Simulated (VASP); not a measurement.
Set up this calculation in VASP 6.6.1, as the native input.

| Property | Result |
| --- | --- |
| Task | single point |
| Functional | PBE |
| Potentials or basis | VASP PAW PBE potentials, release 64 (Ti_sv, C) |
| Cutoff | 520 eV |
| k mesh | 9 × 6 × 1 |
| Occupations | gaussian, width 0.1 eV |
| Spin | no spin polarisation |
| Dipole correction | yes |
| Further INCAR settings | ALGO = Normal; EDIFF = 1e-06; NBANDS = 47 |

The structure of Ti6C lies in POSCAR:

```
Ti6C
1.0
    2.8319727860      0.0000000000      0.0000000000
    0.0000000000      4.5793473380      0.0000000000
    0.0000000000      0.0000000000     22.0506909065
Ti C
6 1
Direct
    0.5000000000      0.0000000000      0.1814002118
    0.0000000000      0.5000000000      0.2413504290
    0.5000000000      0.0000000000      0.3013006462
    0.5000000000      0.5000000000      0.3625816208
    0.0000000000      0.0000000000      0.4208167734
    0.5000000000      0.5000000000      0.4784743912
    1.0000000000      0.6000000000      0.5294337369
```

The input as run:

INCAR

```
ALGO = Normal
DIPOL = 0.5 0.5 0.359
EDIFF = 1E-6
ENCUT = 520
GGA = PE
IDIPOL = 3
ISIF = 2
ISMEAR = 0
LASPH = True
LCHARG = False
LDIPOL = True
LREAL = False
LWAVE = False
NBANDS = 47
NELM = 80
PREC = Accurate
SIGMA = 0.1
```

KPOINTS

```
k-points
0
Gamma
  9 6 1
```

Potentials or basis: VASP PAW PBE potentials, release 64 (Ti_sv, C).

The run is started by

```sh
$ cat potpaw_PBE.64/Ti_sv/POTCAR potpaw_PBE.64/C/POTCAR > POTCAR
$ mpirun -np 1 vasp_std > vasp.out
```

It gave:

| Property | Result |
| --- | --- |
| Largest force | 0.595 eV/Å |
| Band gap on the k mesh | zero (bands 38 and 39 overlap by 0.10 eV) |

Run time: 5.9 min on 1 thread of Intel(R) Xeon(R) 6975P-C (Granite Rapids) (shared host), peak memory 0.46 GiB.
